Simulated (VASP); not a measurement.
# GaN (v_r1.b) in VASP: single point with PBEsol+D4

Aim: the single point of GaN (v_r1.b) with PBEsol+D4.

Program: VASP 6.6.1. These are calculated values, not measurements. Logs are shortened: lines on timing, memory, paths and dates and some standing lists are left out, and cuts for length are marked.

## Step 1: The cell of the first run

The cell holds a slab with vacuum, 2 atoms: a = 3.214 Å, b = 3.214 Å, c = 21.560 Å, α = 90.00°, β = 90.00°, γ = 120.00°.

## Step 2: Single point, PBEsol+D4

File INCAR:

```
SYSTEM = GaN
ALGO = Normal
DIPOL = 0.5 0.5 0.648
EDIFF = 1E-6
ENCUT = 520
GGA = PS
GGA_COMPAT = .False.
IDIPOL = 3
ISIF = 2
ISMEAR = 0
IVDW = 13
LASPH = .True.
LCHARG = .False.
LDIPOL = .True.
LREAL = .False.
LWAVE = .False.
NBANDS = 16
NELM = 120
NELMDL = -8
PREC = Accurate
SIGMA = 0.04
```

File KPOINTS:

```
k-points
0
Gamma
  12 12 1
  0 0 0
```

File POSCAR:

```
GaN
1.0
    3.2137710418      0.0000000000      0.0000000000
   -1.6068855209      2.7832073642      0.0000000000
    0.0000000000      0.0000000000     21.5600000000
Ga N
1 1
Direct
    0.0000000000      0.0000000000      0.6477791884
    0.3333333333      0.6666666667      0.6490715025
```

Potentials or basis: VASP PAW PBE potentials, release 64 (Ga_d, N).

Run with:

```bash
$ cat potpaw_PBE.64/Ga_d/POTCAR potpaw_PBE.64/N/POTCAR > POTCAR
$ mpirun -np 1 vasp_std > vasp.out
```

OUTCAR:

```text
SYSTEM = GaN
   EDIFF = 1E-6
   ENCUT = 520
   GGA = PS
   ISIF = 2
   ISMEAR = 0
   IVDW = 13
   LASPH = .True.
   LREAL = .False.
   NELM = 120
   NELMDL = -8
   PREC = Accurate

 ion  position               nearest neighbor table
   1  0.000  0.000  0.648-   2 1.86   2 1.86   2 1.86
   2  0.333  0.667  0.649-   1 1.86   1 1.86   1 1.86

  LATTYP: Found a hexagonal cell.
 ALAT       =     3.2137710418
 C/A-ratio  =     6.7086297436

  Lattice vectors:

 A1 = (   3.2137710418,   0.0000000000,   0.0000000000)
 A2 = (  -1.6068855209,   2.7832073642,   0.0000000000)
 A3 = (   0.0000000000,   0.0000000000,  21.5600000000)

Analysis of symmetry for initial positions (statically):
=====================================================================
 Subroutine PRICEL returns:
 Original cell was already a primitive cell.

 Routine SETGRP: Setting up the symmetry group for a
 hexagonal supercell.

 Subroutine GETGRP returns: Found  6 space group operations
 (whereof  6 operations were pure point group operations)
 out of a pool of 24 trial point group operations.

The static configuration has the point symmetry C_3v.

Analysis of symmetry for dynamics (positions and initial velocities):
=====================================================================
 Subroutine PRICEL returns:
 Original cell was already a primitive cell.

 Routine SETGRP: Setting up the symmetry group for a
 hexagonal supercell.

 Subroutine GETGRP returns: Found  6 space group operations
 (whereof  6 operations were pure point group operations)
 out of a pool of 24 trial point group operations.

The dynamic configuration has the point symmetry C_3v.

 Subroutine INISYM returns: Found  6 space group operations
 (whereof  6 operations are pure point group operations),
 and found     1 'primitive' translations

----------------------------------------------------------------------------------------

                                     Primitive cell

  volume of cell :     192.8454

  direct lattice vectors                    reciprocal lattice vectors
     3.213771042  0.000000000  0.000000000     0.311160934  0.179648849  0.000000000
    -1.606885521  2.783207364  0.000000000     0.000000000  0.359297698  0.000000000
     0.000000000  0.000000000 21.560000000     0.000000000  0.000000000  0.046382189

  length of vectors
     3.213771042  3.213771042 21.560000000     0.359297698  0.359297698  0.046382189

[... 80 lines left out ...]
   ISIF   =      2    stress and relaxation
   ISYM   =      2    0-nonsym 1-usesym 2-fastsym
   POTIM  = 0.5000    time-step for ionic-motion
   TEBEG  =    0.0;   TEEND  =   0.0 temperature during run
   PSTRESS=    0.0 pullay stress
   NELECT =      18.0000    total number of electrons
   NUPDOWN=      -1.0000    fix difference up-down
   EMIN   =  10.00;   EMAX   =-10.00  energy-range for DOS
   EFERMI =   0.00;   METHOD = LEGACY
   ISMEAR =     0;   SIGMA  =   0.04  broadening in eV -4-tet -1-fermi 0-gaus
   EFERMI_NEDOS =   21; number of points for ismear=-14 and -15
   IALGO  =     38    algorithm
   IMIX   =      4    mixing-type and parameters
     AMIX     =   0.40;   BMIX     =  1.00
     AMIX_MAG =   1.60;   BMIX_MAG =  1.00
  volume/ion in A,a.u.               =      96.42       650.69
  Fermi-wavevector in a.u.,A,eV,Ry     =   0.742613  1.403335  7.503261  0.551474
  Thomas-Fermi vector in A             =   1.837533
   LORBIT       =      0    0 simple, 1 ext, 2 COOP (PROOUT), +10 PAW based schemes
   GGA     = PS    functional components
   LHFCALC =     F    Hartree Fock is set to
   AEXX    =    0.0000 exact exchange contribution
   IVDW    =    13    specifies the selected vdW correction
   LEPSILON=     F    determine dielectric tensor
   LRPA    =     F    only Hartree local field effects (RPA)
 non-spin polarized calculation
 Gauss-broadening in eV      SIGMA  =   0.04
  energy-cutoff  :      520.00
  volume of cell :      192.85
 maximum number of plane-waves:      5280
 NGX is ok and might be reduce to    24
   NGX = 11   NGY = 11   NGZ = 81

 dipolmoment           0.000000      0.000000     -0.000000 electrons x Angstroem

 number of electron      17.9999988 magnetization

 dipolmoment           0.000000      0.000000      0.008006 electrons x Angstroem

 Free energy of the ion-electron system (eV)
  ---------------------------------------------------
  ext. energy  EPLUGINS =         0.00000000
  ---------------------------------------------------
  free energy    TOTEN  =       -12.24123097 eV

  energy without entropy =      -12.24123097  energy(sigma->0) =      -12.24123097

 E-fermi :  -3.9300     XC(G=0):  -2.0474

 val. band max:       -4.1848819617   @ k =   0.3333   0.3333   0.0000
 cond. band min:      -2.0247397645   @ k =   0.0000   0.0000   0.0000
 fundamental gap:      2.1601421972
 Fermi energy:        -3.9299856840

 k-point     1 :       0.0000    0.0000    0.0000
  band No.  band energies     occupation
      1     -19.4257      2.00000
      2     -17.5332      2.00000
      3     -17.5332      2.00000
      4     -17.2834      2.00000
      5     -17.2834      2.00000
      6     -16.6050      2.00000
[... 338 lines left out ...]
      3     -17.3869      2.00000
      4     -17.3367      2.00000
      5     -17.2315      2.00000
      6     -15.0547      2.00000
[... 8 lines left out ...]
     15       7.1137      0.00000
     16       7.4193      0.00000

------------------------ aborting loop because EDIFF is reached ----------------------------------------

 vacuum level on the upper side and lower side of the slab       (xc-potential included)        -0.022        -0.183

  DFT-D4 for vdW energy calculation

  Edisp (eV):   -0.14763

  FORCE on cell =-STRESS in cart. coord.  units (eV):
  Direction    XX          YY          ZZ          XY          YZ          ZX
  --------------------------------------------------------------------------------------
  -------------------------------------------------------------------------------------
  Total      -1.35737    -1.35737    -0.01615     0.00000     0.00000    -0.00000
  in kB     -11.27713   -11.27713    -0.13419     0.00000     0.00000    -0.00000
  external pressure =       -7.56 kB  Pullay stress =        0.00 kB

 VOLUME and BASIS-vectors are now :
 -----------------------------------------------------------------------------
  energy-cutoff  :      520.00
  volume of cell :      192.85
      direct lattice vectors                 reciprocal lattice vectors
     3.213771042  0.000000000  0.000000000     0.311160934  0.179648849  0.000000000
    -1.606885521  2.783207364  0.000000000     0.000000000  0.359297698  0.000000000
     0.000000000  0.000000000 21.560000000     0.000000000  0.000000000  0.046382189

 POSITION                                       TOTAL-FORCE (eV/Angst)
 -----------------------------------------------------------------------------------
      0.00000      0.00000     13.96612        -0.000000      0.000000      0.111306
     -0.00000      1.85547     13.99398         0.000000     -0.000000     -0.111306
 -----------------------------------------------------------------------------------
    total drift:                                0.000007     -0.000002     -0.001250

  FREE ENERGIE OF THE ION-ELECTRON SYSTEM (eV)
  ---------------------------------------------------
  free  energy   TOTEN  =       -12.3888572322 eV

  energy  without entropy=      -12.3888572322  energy(sigma->0) =      -12.38885723

 vacuum level on the upper side and lower side of the slab         1.195         1.031
```

OSZICAR:

```text
N       E                     dE             d eps       ncg     rms          rms(c)
DAV:   1     0.117280468696E+03    0.11728E+03   -0.77539E+03   616   0.937E+02
DAV:   2     0.548289051260E+01   -0.11180E+03   -0.10425E+03   736   0.227E+02
DAV:   3    -0.139741205730E+02   -0.19457E+02   -0.19180E+02   688   0.887E+01
[... 18 lines left out ...]
DAV:  22    -0.122412197496E+02   -0.14290E-04   -0.44223E-06   688   0.207E-02    0.497E-03
DAV:  23    -0.122412279591E+02   -0.82096E-05   -0.11288E-06   600   0.991E-03    0.411E-04
DAV:  24    -0.122412297317E+02   -0.17726E-05   -0.20884E-07   536   0.609E-03    0.465E-04
DAV:  25    -0.122412307949E+02   -0.10632E-05   -0.61118E-08   504   0.242E-03    0.236E-04
DAV:  26    -0.122412309692E+02   -0.17433E-06   -0.27318E-08   528   0.209E-03
   1 F= -.12388857E+02 E0= -.12388857E+02  d E =-.725285E-21
```

Run time: 82 s. Hardware: 1 thread of Intel Xeon 6975P-C, shared host; peak memory 0.31 GiB.

What came out:

* Free energy: -12.3889 eV
* Largest force: 0.111 eV/Å
* Band gap on the k mesh: 2.16 eV, indirect (least direct gap 2.48 eV)
* Dispersion energy per atom: -0.074 eV

Forces in eV/Å, atoms in the order of the input:
```
Ga   0.000  0.000  0.111
N    0.000  0.000 -0.111
```

Caveat: the PAW data sets were made with another functional, which shifts forces and pressure a little.
